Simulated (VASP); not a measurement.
# Be3Zn2Se5 (P1) in VASP: relaxation of cell and atoms with PBE

Aim: the relaxation of cell and atoms of Be3Zn2Se5 with PBE.

Everything below comes from runs of VASP 6.6.1. Logs are shortened: lines on timing, memory, paths and dates and some standing lists are left out, and cuts for length are marked.

### Step 1. The cell of the first run

The typed cell holds 10 atoms: a = 3.844 Å, b = 5.186 Å, c = 10.326 Å, α = 103.89°, β = 100.02°, γ = 89.32°.

### Step 2. Relaxation of cell and atoms, PBE

The input, INCAR:

```
SYSTEM = Be3Zn2Se5
ALGO = Normal ; EDIFF = 1E-6
EDIFFG = -0.025 ; ENCUT = 600
GGA = PE ; IBRION = 2
ISIF = 3 ; ISMEAR = 0
LASPH = .True. ; LCHARG = .False.
LREAL = .False. ; LWAVE = .False.
NELM = 100 ; NSW = 80
PREC = Accurate ; SIGMA = 0.1
```

The input, KPOINTS:

```
k-points
0
Gamma
  4 4 4
  0 0 0
```

The input, POSCAR:

```
Be3Zn2Se5
1.0
   -3.8440051037      0.0306216403      0.0222728184
   -0.0315318023      0.0369751613      5.1854842599
    1.8606152852      9.8349750094     -2.5380731031
Be Zn Se
3 2 5
Direct
    0.6076134728      0.6063994017      0.1906187910
    0.0004515506      0.9862982750      0.0055610763
    0.4063021252      0.3988271389      0.8167302407
    0.8052737781      0.7924182332      0.6033806076
    0.1793668715      0.2079910863      0.3922746217
    0.6953496115      0.4723267738      0.3895702916
    0.9059737203      0.6414152944      0.8158705388
    0.1055112960      0.8358686983      0.1851316464
    0.3151351000      0.0779728379      0.6093674577
    0.4790224741      0.2304832605     -0.0085052718
```

Potentials or basis: VASP PAW PBE potentials, release 64 (Be, Zn, Se).

Command:

```sh
> cat potpaw_PBE.64/Be/POTCAR potpaw_PBE.64/Zn/POTCAR potpaw_PBE.64/Se/POTCAR > POTCAR
> mpirun -np 1 vasp_std > vasp.out
```

OUTCAR:

```text
SYSTEM = Be3Zn2Se5
   EDIFF = 1E-6
   EDIFFG = -0.025
   ENCUT = 600
   GGA = PE
   IBRION = 2
   ISIF = 3
   ISMEAR = 0
   LASPH = .True.
   LREAL = .False.
   NELM = 100
   NSW = 80
   PREC = Accurate

 ion  position               nearest neighbor table
   1  0.608  0.606  0.191-   8 2.25   8 2.28   6 2.29  10 2.45
   2  0.000  0.986  0.006-   8 2.15  10 2.29   7 2.29  10 2.36
   3  0.406  0.399  0.817-  10 2.16   7 2.29   7 2.31   9 2.35
   4  0.805  0.792  0.603-   9 2.38   6 2.40   9 2.45   7 2.47
   5  0.179  0.208  0.392-   6 2.30   6 2.43   9 2.46   8 2.49
   6  0.695  0.472  0.390-   1 2.29   5 2.30   4 2.40   5 2.43
   7  0.906  0.641  0.816-   3 2.29   2 2.29   3 2.31   4 2.47
   8  0.106  0.836  0.185-   2 2.15   1 2.25   1 2.28   5 2.49
   9  0.315  0.078  0.609-   3 2.35   4 2.38   4 2.45   5 2.46
  10  0.479  0.230  0.991-   3 2.16   2 2.29   2 2.36   1 2.45

  LATTYP: Found a triclinic cell.
 ALAT       =    15.7139195131
 B/A-ratio  =     0.4131321237
 C/A-ratio  =     1.3835864851
 COS(alpha) =     0.0020137727
 COS(beta)  =     0.6523073003
 COS(gamma) =     0.7540610615

  Lattice vectors:

 A1 = (  -9.5801572949,  -9.7367565675,   7.7681029998)
 A2 = (  -3.8755369060,   0.0675968016,   5.2077570783)
 A3 = (  -7.5021720695, -19.7132787011,  -5.2725494952)

Analysis of symmetry for initial positions (statically):
=====================================================================
 Subroutine PRICEL returns:
 Original cell was already a primitive cell.

 Routine SETGRP: Setting up the symmetry group for a
 triclinic supercell.

 Subroutine GETGRP returns: Found  1 space group operations
 (whereof  1 operations were pure point group operations)
 out of a pool of  2 trial point group operations.

The static configuration has the point symmetry C_1 .

Analysis of symmetry for dynamics (positions and initial velocities):
=====================================================================
 Subroutine PRICEL returns:
 Original cell was already a primitive cell.

 Routine SETGRP: Setting up the symmetry group for a
 triclinic supercell.

 Subroutine GETGRP returns: Found  1 space group operations
 (whereof  1 operations were pure point group operations)
 out of a pool of  2 trial point group operations.

The dynamic configuration has the point symmetry C_1 .

 Subroutine INISYM returns: Found  1 space group operations
 (whereof  1 operations are pure point group operations),
 and found     1 'primitive' translations

----------------------------------------------------------------------------------------

                                     Primitive cell

  volume of cell :     196.6861

  direct lattice vectors                    reciprocal lattice vectors
    -3.844005104  0.030621640  0.022272818    -0.259768974  0.048646853 -0.001926476
    -0.031531802  0.036975161  5.185484260     0.001508864  0.049393035  0.192502997
     1.860615285  9.834975009 -2.538073103     0.000803130  0.101340780 -0.000717728

  length of vectors
     3.844191593  5.185711950 10.326201516     0.264291785  0.198744440  0.101346504

  position of ions in fractional coordinates (direct lattice)
     0.607613473  0.606399402  0.190618791
     0.000451551  0.986298275  0.005561076
     0.406302125  0.398827139  0.816730241
     0.805273778  0.792418233  0.603380608
     0.179366872  0.207991086  0.392274622
     0.695349611  0.472326774  0.389570292
     0.905973720  0.641415294  0.815870539
     0.105511296  0.835868698  0.185131646
     0.315135100  0.077972838  0.609367458
     0.479022474  0.230483261  0.991494728

  ion indices of the primitive-cell ions
   primitive index   ion index
                 1           1
                 2           2
                 3           3
                 4           4
                 5           5
                 6           6
                 7           7
                 8           8
                 9           9
                10          10

----------------------------------------------------------------------------------------

 KPOINTS: k-points

Automatic generation of k-mesh.
 Grid dimensions read from file:
 generate k-points for:    4    4    4

 Generating k-lattice:

  Cartesian coordinates                     Fractional coordinates (reciprocal lattice)
    -0.064942243  0.012161713 -0.000481619     0.250000000  0.000000000  0.000000000
     0.000377216  0.012348259  0.048125749     0.000000000  0.250000000  0.000000000
     0.000200782  0.025335195 -0.000179432    -0.000000000  0.000000000  0.250000000

  Length of vectors
     0.066072946  0.049686110  0.025336626

  Shift w.r.t. Gamma in fractional coordinates (k-lattice)
     0.000000000  0.000000000  0.000000000

 Subroutine IBZKPT returns following result:
 ===========================================

 Found     36 irreducible k-points:

 Following reciprocal coordinates:
            Coordinates               Weight
  0.000000  0.000000  0.000000      1.000000
  0.250000  0.000000  0.000000      2.000000
  0.500000  0.000000  0.000000      1.000000
  0.000000  0.250000  0.000000      2.000000
  0.250000  0.250000  0.000000      2.000000
  0.500000  0.250000  0.000000      2.000000
[... 16 lines left out ...]
  0.000000 -0.250000  0.250000      2.000000
  0.250000 -0.250000  0.250000      2.000000
 [... further k-points ...]
   k-points           NKPTS =     36   k-points in BZ     NKDIM =     36   number of bands    NBANDS=     36
   number of dos      NEDOS =    301   number of ions     NIONS =     10
   total plane-waves  NPLWV = 112896
   dimension x,y,z NGX =    32 NGY =   42 NGZ =   84
   dimension x,y,z NGXF=    64 NGYF=   84 NGZF=  168
   ions per type =               3   2   5
   NGX,Y,Z   is equivalent  to a cutoff of  13.84, 13.46, 13.52 a.u.
   NGXF,Y,Z  is equivalent  to a cutoff of  27.68, 26.93, 27.05 a.u.
 SYSTEM =  Be3Zn2Se5
   PREC   = accura    normal or accurate (medium, high low for compatibility)
   ISTART =      0    job   : 0-new  1-cont  2-samecut
   ICHARG =      2    charge: 1-file 2-atom 10-const
   ISPIN  =      1    spin polarized calculation?
   LNONCOLLINEAR =      F non collinear calculations
   LSORBIT =      F    spin-orbit coupling
   LASPH  =      T    aspherical Exc in radial PAW
   ENCUT  =  600.0 eV  44.10 Ry    6.64 a.u.   7.68 10.36 20.62*2*pi/ulx,y,z
   NELM   =    100;   NELMIN=  2; NELMDL= -5     # of ELM steps
   EDIFF  = 0.1E-05   stopping-criterion for ELM
   LREAL  =      F    real-space projection
   EDIFFG = -.3E-01   stopping-criterion for IOM
   NSW    =     80    number of steps for IOM
   IBRION =      2    ionic relax: 0-MD 1-quasi-New 2-CG
   NFREE  =      1    steps in history (QN), initial steepest desc. (CG)
   ISIF   =      3    stress and relaxation
   ISYM   =      2    0-nonsym 1-usesym 2-fastsym
   POTIM  = 0.5000    time-step for ionic-motion
   TEBEG  =    0.0;   TEEND  =   0.0 temperature during run
   PSTRESS=    0.0 pullay stress
   NELECT =      60.0000    total number of electrons
   NUPDOWN=      -1.0000    fix difference up-down
   EMIN   =  10.00;   EMAX   =-10.00  energy-range for DOS
   EFERMI =   0.00;   METHOD = LEGACY
   ISMEAR =     0;   SIGMA  =   0.10  broadening in eV -4-tet -1-fermi 0-gaus
   EFERMI_NEDOS =   21; number of points for ismear=-14 and -15
   IALGO  =     38    algorithm
   IMIX   =      4    mixing-type and parameters
     AMIX     =   0.40;   BMIX     =  1.00
     AMIX_MAG =   1.60;   BMIX_MAG =  1.00
  volume/ion in A,a.u.               =      19.67       132.73
  Fermi-wavevector in a.u.,A,eV,Ry     =   1.102048  2.082570 16.524421  1.214511
  Thomas-Fermi vector in A             =   2.238485
   LORBIT       =      0    0 simple, 1 ext, 2 COOP (PROOUT), +10 PAW based schemes
   GGA     = PE    functional components
   LHFCALC =     F    Hartree Fock is set to
   AEXX    =    0.0000 exact exchange contribution
   IVDW    =     0    specifies the selected vdW correction
   LEPSILON=     F    determine dielectric tensor
   LRPA    =     F    only Hartree local field effects (RPA)
 conjugate gradient relaxation of ions
 non-spin polarized calculation
 Gauss-broadening in eV      SIGMA  =   0.10
  energy-cutoff  :      600.00
  volume of cell :      196.69
 maximum number of plane-waves:      6588
 NGX is ok and might be reduce to    32

--------------------------------------- Ionic step        1  -------------------------------------------

 number of electron      60.0000006 magnetization

 Free energy of the ion-electron system (eV)
  ---------------------------------------------------
  ext. energy  EPLUGINS =         0.00000000
  ---------------------------------------------------
  free energy    TOTEN  =       -37.95144702 eV

  energy without entropy =      -37.95144702  energy(sigma->0) =      -37.95144702

------------------------ aborting loop because EDIFF is reached ----------------------------------------

  FORCE on cell =-STRESS in cart. coord.  units (eV):
  Direction    XX          YY          ZZ          XY          YZ          ZX
  --------------------------------------------------------------------------------------
  -------------------------------------------------------------------------------------
  Total        1.4888601     -1.5329315      3.3348270      0.6550325     -1.4370144      1.8421562
  in kB       12.1280437    -12.4870429     27.1650283      5.3358021    -11.7057154     15.0059430
  external PRESSURE =       8.9353430 kB  Pullay stress =       0.0000000 kB
[... 113 lines left out ...]
  FREE ENERGIE OF THE ION-ELECTRON SYSTEM (eV)
  ---------------------------------------------------
  free  energy   TOTEN  =       -38.2329437385 eV

  energy  without entropy=      -38.2329437385  energy(sigma->0) =      -38.23294374

[... ionic steps 4 to 12 ...]

--------------------------------------- Ionic step       13  -------------------------------------------

 number of electron      59.9999987 magnetization

------------------------ aborting loop because EDIFF is reached ----------------------------------------
[... 83 lines left out ...]
--------------------------------------- Ionic step       15  -------------------------------------------

 number of electron      59.9999985 magnetization

 Free energy of the ion-electron system (eV)
  ---------------------------------------------------
  ext. energy  EPLUGINS =         0.00000000
  ---------------------------------------------------
  free energy    TOTEN  =       -38.32149986 eV

  energy without entropy =      -38.32149986  energy(sigma->0) =      -38.32149986

 E-fermi :   3.0340     XC(G=0):  -9.3098

 val. band max:        2.5672197877   @ k =  -0.0000   0.0000   0.5000
 cond. band min:       4.9341946362   @ k =  -0.0000   0.0000   0.5000
 fundamental gap:      2.3669748485
 Fermi energy:         3.0339745913

 k-point     1 :       0.0000    0.0000    0.0000
  band No.  band energies     occupation
      1     -11.0552      2.00000
      2     -10.3365      2.00000
      3     -10.2605      2.00000
      4      -9.6237      2.00000
      5      -9.6185      2.00000
      6      -4.0046      2.00000
[... 925 lines left out ...]
     35       7.2373      0.00000
     36       7.6120      0.00000

 [... further k-points ...]

------------------------ aborting loop because EDIFF is reached ----------------------------------------

  FORCE on cell =-STRESS in cart. coord.  units (eV):
  Direction    XX          YY          ZZ          XY          YZ          ZX
  --------------------------------------------------------------------------------------
  -------------------------------------------------------------------------------------
  Total        0.0369923     -0.0150617      0.0297712      0.0103205     -0.0208935     -0.0328921
  in kB        0.3004239     -0.1223200      0.2417800      0.0838154     -0.1696817     -0.2671256
  external PRESSURE =       0.1399613 kB  Pullay stress =       0.0000000 kB
[... 25 lines left out ...]
  FREE ENERGIE OF THE ION-ELECTRON SYSTEM (eV)
  ---------------------------------------------------
  free  energy   TOTEN  =       -38.3214998633 eV

  energy  without entropy=      -38.3214998633  energy(sigma->0) =      -38.32149986

 reached required accuracy - stopping structural energy minimisation
```

Wall time 26 min (1 thread of AMD EPYC 9R45 (Zen 5), shared host); peak memory 0.51 GiB.

Results:

- Free energy: -38.3215 eV
- Relaxed volume: 19.73 Å³/atom
- Relaxed cell: a = 3.823 Å, b = 5.375 Å, c = 10.150 Å, α = 105.35°, β = 100.82°, γ = 90.02°
- Space group after relaxing (to 0.1 Å): Imm2 (No. 44)
- Energy gained by relaxing: 37.0 meV/atom
- Ionic steps: 15
- Pressure after relaxing: 0.0 GPa
- Largest force after relaxing: 0.022 eV/Å
- Band gap on the k mesh: 2.37 eV

Forces on the atoms (eV/Å):
```
Be  -0.001  0.009 -0.005
Be   0.005  0.001 -0.004
Be  -0.007 -0.002 -0.003
Zn   0.013 -0.011  0.015
Zn  -0.002 -0.009 -0.006
Se  -0.008  0.005  0.002
Se  -0.002 -0.005  0.012
Se   0.001  0.019  0.004
Se   0.000 -0.012 -0.018
Se   0.001  0.004  0.004
```

The path:
```
step  energy change (eV)  largest force (eV/Å)  pressure (GPa)  volume (Å³)
   1              0.0000                1.2393            0.89       196.69
   2             -0.2677                0.4913           -0.69       199.77
   3             -0.2815                0.3645           -1.03       200.70
   4             -0.3405                0.2473            0.01       197.38
   5             -0.3459                0.2498            0.48       196.05
   6             -0.3608                0.1201            0.03       197.31
   7             -0.3621                0.1301           -0.12       197.79
   8             -0.3658                0.0703           -0.05       197.56
   9             -0.3664                0.0732            0.00       197.44
  10             -0.3680                0.0484            0.03       197.35
  11             -0.3688                0.0570            0.07       197.22
  12             -0.3697                0.0287           -0.08       197.57
  13             -0.3697                0.0280           -0.12       197.68
  14             -0.3700                0.0280            0.06       197.15
  15             -0.3701                0.0223            0.01       197.28
```

Final structure:
```
CELL_PARAMETERS angstrom
-3.82298 0.00079 -0.00146
-0.00021 0.00147 5.37512
1.90905 9.59945 -2.68888
ATOMIC_POSITIONS crystal
Be 0.59214 0.59051 0.18483
Be 0.00032 0.99400 0.99990
Be 0.40694 0.40524 0.81497
Zn 0.80645 0.80429 0.60914
Zn 0.19427 0.19609 0.39129
Se 0.69052 0.47279 0.38333
Se 0.90843 0.63999 0.81721
Se 0.09113 0.82331 0.18272
Se 0.30968 0.08941 0.61672
Se 0.50012 0.23437 0.99989
```

A k mesh can miss the band edges.
